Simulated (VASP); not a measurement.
# MoS2 (P6_3/mmc) in VASP: single point with PBE-based global hybrid with 35 % exact exchange

Aim: the single point of MoS2 with PBE-based global hybrid with 35 % exact exchange.

Program: VASP 6.6.1. These are calculated values, not measurements. Logs are shortened: lines on timing, memory, paths and dates and some standing lists are left out, and cuts for length are marked.

## Step 1: The cell of the first run

The structure is hexagonal, space group P6_3/mmc (No. 194). The conventional cell has a = 3.159 Å, b = 3.159 Å, c = 12.314 Å, α = 90.00°, β = 90.00°, γ = 120.00°. Within 3.2 Å of Mo (site symmetry -6m2) lie 6 S at 2.40 Å and 6 Mo at 3.16 Å. Within 3.2 Å of S (site symmetry 3m) lie 3 Mo at 2.40 Å and 7 S at 3.13 to 3.16 Å.

## Step 2: Single point, PBE-based global hybrid with 35 % exact exchange, collinear spin

The input, POSCAR:

```
MoS2
1.0
    3.1586156190      0.0000000000      0.0000000000
   -1.5793078095      2.7354413668      0.0000000000
    0.0000000000      0.0000000000     12.3135811249
Mo S
2 4
Direct
    0.3333333333      0.6666666667      0.2500000000
    0.6666666667      0.3333333333      0.7500000000
    0.3333333333      0.6666666667      0.6229170304
    0.6666666667      0.3333333333      0.1229170304
    0.3333333333      0.6666666667      0.8770829696
    0.6666666667      0.3333333333      0.3770829696
```

The input, INCAR.step1:

```
PREC = Accurate
ENCUT = 400
EDIFF = 1E-5
ISMEAR = 0
SIGMA = 0.05
LREAL = False
LASPH = True
NELM = 200
ALGO = Normal
ISIF = 2
LWAVE = True
LCHARG = False
ISPIN = 2
MAGMOM = 2 2 0 0 0 0
LORBIT = 11
LMAXMIX = 4
GGA = PE
NBANDS = 39
GGA_COMPAT = False
```

The input, INCAR.step2:

```
PREC = Accurate
ENCUT = 400
EDIFF = 1E-6
ISMEAR = 0
SIGMA = 0.05
LREAL = False
LASPH = True
NELM = 200
ALGO = Normal
ISIF = 2
LWAVE = False
LCHARG = False
ISPIN = 2
MAGMOM = 2 2 0 0 0 0
LORBIT = 11
LMAXMIX = 4
GGA = PE
LHFCALC = True
AEXX = 0.35
PRECFOCK = Normal
ISTART = 1
NBANDS = 39
GGA_COMPAT = False
```

The input, KPOINTS:

```
Automatic mesh
0
Gamma
  4 4 1
```

Potentials or basis: VASP PAW PBE potentials, release 64 (Mo_sv, S).

Started as:

```
$ cat potpaw_PBE.64/Mo_sv/POTCAR potpaw_PBE.64/S/POTCAR > POTCAR
$ cp INCAR.step1 INCAR
$ mpirun -np 1 vasp_std > vasp.out
$ cp INCAR.step2 INCAR
$ mpirun -np 1 vasp_std > vasp.out
```

OUTCAR:

```text
PREC = Accurate
   ENCUT = 400
   EDIFF = 1E-6
   ISMEAR = 0
   LREAL = False
   LASPH = True
   NELM = 200
   ISIF = 2
   ISPIN = 2
   LORBIT = 11
   GGA = PE
   LHFCALC = True
   AEXX = 0.35
   PRECFOCK = Normal
   ISTART = 1

 ion  position               nearest neighbor table
   1  0.333  0.667  0.250-   6 2.40   4 2.40   6 2.40   4 2.40   6 2.40   4 2.40
   2  0.667  0.333  0.750-   3 2.40   5 2.40   3 2.40   5 2.40   3 2.40   5 2.40
   3  0.333  0.667  0.623-   2 2.40   2 2.40   2 2.40
   4  0.667  0.333  0.123-   1 2.40   1 2.40   1 2.40
   5  0.333  0.667  0.877-   2 2.40   2 2.40   2 2.40
   6  0.667  0.333  0.377-   1 2.40   1 2.40   1 2.40

  LATTYP: Found a hexagonal cell.
 ALAT       =     3.1586156190
 C/A-ratio  =     3.8984107629

  Lattice vectors:

 A1 = (   3.1586156190,   0.0000000000,   0.0000000000)
 A2 = (  -1.5793078095,   2.7354413668,   0.0000000000)
 A3 = (   0.0000000000,   0.0000000000,  12.3135811249)

Analysis of symmetry for initial positions (statically):
=====================================================================
 Subroutine PRICEL returns:
 Original cell was already a primitive cell.

 Routine SETGRP: Setting up the symmetry group for a
 hexagonal supercell.

 Subroutine GETGRP returns: Found 24 space group operations
 (whereof 12 operations were pure point group operations)
 out of a pool of 24 trial point group operations.

The static configuration has the point symmetry D_3d.
 The point group associated with its full space group is D_6h.

Analysis of symmetry for dynamics (positions and initial velocities):
=====================================================================
 Subroutine PRICEL returns:
 Original cell was already a primitive cell.

 Routine SETGRP: Setting up the symmetry group for a
 hexagonal supercell.

 Subroutine GETGRP returns: Found 24 space group operations
 (whereof 12 operations were pure point group operations)
 out of a pool of 24 trial point group operations.

The dynamic configuration has the point symmetry D_3d.
 The point group associated with its full space group is D_6h.

Analysis of structural, dynamic, and magnetic symmetry:
=====================================================================
 Subroutine PRICEL returns:
 Original cell was already a primitive cell.

 Routine SETGRP: Setting up the symmetry group for a
 hexagonal supercell.

 Subroutine GETGRP returns: Found 24 space group operations
 (whereof 12 operations were pure point group operations)
 out of a pool of 24 trial point group operations.

The overall configuration has the point symmetry D_3d.
 The point group associated with its full space group is D_6h.

 Subroutine INISYM returns: Found 24 space group operations
 (whereof 12 operations are pure point group operations),
 and found     1 'primitive' translations

----------------------------------------------------------------------------------------

                                     Primitive cell

  volume of cell :     106.3919

  direct lattice vectors                    reciprocal lattice vectors
     3.158615619  0.000000000  0.000000000     0.316594395  0.182785859  0.000000000
    -1.579307809  2.735441367  0.000000000     0.000000000  0.365571718  0.000000000
     0.000000000  0.000000000 12.313581125     0.000000000  0.000000000  0.081211143

  length of vectors
     3.158615619  3.158615619 12.313581125     0.365571718  0.365571718  0.081211143

  position of ions in fractional coordinates (direct lattice)
     0.333333333  0.666666667  0.250000000
     0.666666667  0.333333333  0.750000000
     0.333333333  0.666666667  0.622917030
     0.666666667  0.333333333  0.122917030
     0.333333333  0.666666667  0.877082970
     0.666666667  0.333333333  0.377082970

  ion indices of the primitive-cell ions
   primitive index   ion index
                 1           1
                 2           2
[... 39 lines left out ...]
   total plane-waves  NPLWV =  46080
   dimension x,y,z NGX =    24 NGY =   24 NGZ =   80
   dimension x,y,z NGXF=    48 NGYF=   48 NGZF=  160
   ions per type =               2   4
   NGX,Y,Z   is equivalent  to a cutoff of  12.63, 12.63, 10.80 a.u.
   NGXF,Y,Z  is equivalent  to a cutoff of  25.26, 25.26, 21.60 a.u.
 SYSTEM =  unknown system
   PREC   = accura    normal or accurate (medium, high low for compatibility)
   ISTART =      1    job   : 0-new  1-cont  2-samecut
   ICHARG =      0    charge: 1-file 2-atom 10-const
   ISPIN  =      2    spin polarized calculation?
   LNONCOLLINEAR =      F non collinear calculations
   LSORBIT =      F    spin-orbit coupling
   LASPH  =      T    aspherical Exc in radial PAW
   ENCUT  =  400.0 eV  29.40 Ry    5.42 a.u.   5.15  5.15 20.08*2*pi/ulx,y,z
   NELM   =    200;   NELMIN=  2; NELMDL=  0     # of ELM steps
   EDIFF  = 0.1E-05   stopping-criterion for ELM
   LREAL  =      F    real-space projection
   EDIFFG = 0.1E-04   stopping-criterion for IOM
   NSW    =      0    number of steps for IOM
   IBRION =     -1    ionic relax: 0-MD 1-quasi-New 2-CG
   NFREE  =      0    steps in history (QN), initial steepest desc. (CG)
   ISIF   =      2    stress and relaxation
   ISYM   =      3    0-nonsym 1-usesym 2-fastsym
   POTIM  = 0.5000    time-step for ionic-motion
   TEBEG  =    0.0;   TEEND  =   0.0 temperature during run
   PSTRESS=    0.0 pullay stress
   NELECT =      52.0000    total number of electrons
   NUPDOWN=      -1.0000    fix difference up-down
   EMIN   =  10.00;   EMAX   =-10.00  energy-range for DOS
   EFERMI =   0.00;   METHOD = LEGACY
   ISMEAR =     0;   SIGMA  =   0.05  broadening in eV -4-tet -1-fermi 0-gaus
   EFERMI_NEDOS =   21; number of points for ismear=-14 and -15
   IALGO  =     38    algorithm
   IMIX   =      1    mixing-type and parameters
     AMIX     =   0.40;   BMIX     =  1.00
     AMIX_MAG =   1.60;   BMIX_MAG =  1.00
  volume/ion in A,a.u.               =      17.73       119.66
  Fermi-wavevector in a.u.,A,eV,Ry     =   1.289555  2.436905 22.625825  1.662951
  Thomas-Fermi vector in A             =   2.421440
   LORBIT       =     11    0 simple, 1 ext, 2 COOP (PROOUT), +10 PAW based schemes
   GGA     = PE    functional components
   LHFCALC =     T    Hartree Fock is set to
   PRECFOCK=normal    Normal, Fast or Accurate (Low or Medium for compatibility)
   ENCUT4O =  -1.0   cutoff for four orbital integrals eV
   NKREDX  =     1    reduce k-point grid by
   NKREDY  =     1    reduce k-point grid by
   NKREDZ  =     1    reduce k-point grid by
   AEXX    =    0.3500 exact exchange contribution
   HFSCREEN=    0.0000 screening length (either q_TF or 0.3 A-1)
   HFSCREENC=   0.0000 screening length for correlation (either q_TF or 0.3 A-1)
   ENCUTFOCK=  -1.0 apply spherical cutoff to Coloumb kernel
   IVDW    =     0    specifies the selected vdW correction
   LEPSILON=     F    determine dielectric tensor
   LRPA    =     F    only Hartree local field effects (RPA)
 spin polarized calculation
 Gauss-broadening in eV      SIGMA  =   0.05
  energy-cutoff  :      400.00
  volume of cell :      106.39
 maximum number of plane-waves:      1931
 NGX is ok and might be reduce to    24

 number of electron      52.0000000 magnetization       0.0000000

 number of electron      52.0000000 magnetization      -0.0000000

 Free energy of the ion-electron system (eV)
  ---------------------------------------------------
  ext. energy  EPLUGINS =         0.00000000
  ---------------------------------------------------
  free energy    TOTEN  =       -62.47427490 eV

  energy without entropy =      -62.47427490  energy(sigma->0) =      -62.47427490

 E-fermi :   6.7134     XC(G=0):  -7.6410

 val. band max:        6.4935170034   @ k =   0.0000   0.0000   0.0000
 cond. band min:       9.5818620625   @ k =   0.2500   0.2500   0.0000
 fundamental gap:      3.0883450591
 Fermi energy:         6.7134049226

 spin component 1

 k-point     1 :       0.0000    0.0000    0.0000
  band No.  band energies     occupation
      1     -60.7020      1.00000
      2     -60.7020      1.00000
      3     -32.8586      1.00000
      4     -32.8580      1.00000
      5     -32.5794      1.00000
      6     -32.5794      1.00000
[... 153 lines left out ...]
     37      16.4955      0.00000
     38      17.8052      0.00000
 Fermi energy:         6.7134049226

 spin component 2

 k-point     1 :       0.0000    0.0000    0.0000
  band No.  band energies     occupation
      1     -60.7020      1.00000
      2     -60.7020      1.00000
      3     -32.8586      1.00000
      4     -32.8580      1.00000
      5     -32.5794      1.00000
      6     -32.5794      1.00000
[... 153 lines left out ...]
     37      16.4955      0.00000
     38      17.8054      0.00000
 [bands above 38 left out]

------------------------ aborting loop because EDIFF is reached ----------------------------------------

  FORCE on cell =-STRESS in cart. coord.  units (eV):
  Direction    XX          YY          ZZ          XY          YZ          ZX
  --------------------------------------------------------------------------------------
  -------------------------------------------------------------------------------------
  Total       -3.1818700     -3.1818700     -3.3127538      0.0000000     -0.0000000      0.0000000
  in kB      -47.9164302    -47.9164302    -49.8874352      0.0000000     -0.0000000      0.0000000
  external PRESSURE =     -48.5734319 kB  Pullay stress =       0.0000000 kB

 VOLUME and BASIS-vectors are now :
 -----------------------------------------------------------------------------
  energy-cutoff  :      400.00
  volume of cell :      106.39
      direct lattice vectors                 reciprocal lattice vectors
     3.158615619  0.000000000  0.000000000     0.316594395  0.182785859  0.000000000
    -1.579307809  2.735441367  0.000000000     0.000000000  0.365571718  0.000000000
     0.000000000  0.000000000 12.313581125     0.000000000  0.000000000  0.081211143

 POSITION                                       TOTAL-FORCE (eV/Angst)
 -----------------------------------------------------------------------------------
     -0.00000      1.82363      3.07840         0.000000     -0.000000     -0.000000
      1.57931      0.91181      9.23519        -0.000000     -0.000000     -0.000000
     -0.00000      1.82363      7.67034        -0.000000      0.000000      0.803734
      1.57931      0.91181      1.51355         0.000000      0.000000      0.803734
     -0.00000      1.82363     10.80003        -0.000000      0.000000     -0.803734
      1.57931      0.91181      4.64324        -0.000000     -0.000000     -0.803734
 -----------------------------------------------------------------------------------
    total drift:                               -0.000000      0.000000     -0.000000

  FREE ENERGIE OF THE ION-ELECTRON SYSTEM (eV)
  ---------------------------------------------------
  free  energy   TOTEN  =       -62.4742748959 eV

  energy  without entropy=      -62.4742748959  energy(sigma->0) =      -62.47427490

 total charge

# of ion       s       p       d       tot
------------------------------------------
    1        2.294   6.237   3.867  12.397
    2        2.294   6.237   3.867  12.397
    3        1.357   2.352   0.000   3.709
    4        1.357   2.352   0.000   3.709
    5        1.357   2.352   0.000   3.709
    6        1.357   2.352   0.000   3.709
--------------------------------------------------
tot         10.014  21.882   7.734  39.630

 magnetization (x)

# of ion       s       p       d       tot
------------------------------------------
    1        0.000  -0.000   0.000   0.000
    2        0.000  -0.000   0.000   0.000
    3       -0.000   0.000   0.000   0.000
    4       -0.000   0.000   0.000   0.000
    5       -0.000   0.000   0.000   0.000
    6       -0.000   0.000   0.000   0.000
--------------------------------------------------
tot         -0.000   0.000   0.000   0.000
```

It took 33 min on 1 thread of AMD EPYC 7R13, shared host; peak memory 0.27 GiB.

Results:

- Free energy: -62.4743 eV
- Pressure: -4.9 GPa
- Largest force: 0.804 eV/Å
- Band gap on the k mesh: 3.09 eV (least direct gap 4.25 eV)
- Net moment: 0.00 μB per cell
- Valence electrons inside the program's atomic spheres: Mo 12.40; S 3.71

Forces in eV/Å, atoms in the order of the input:
```
Mo   0.000  0.000  0.000
Mo   0.000  0.000  0.000
S    0.000  0.000  0.804
S    0.000  0.000  0.804
S    0.000  0.000 -0.804
S    0.000  0.000 -0.804
```

Stress tensor (GPa, compression positive):
```
-4.79  0.00  0.00
 0.00 -4.79  0.00
 0.00  0.00 -4.99
```

Caveat: the k points lie up to 0.57 Å⁻¹ apart; the PAW data sets were made with another functional, which shifts forces and pressure a little.
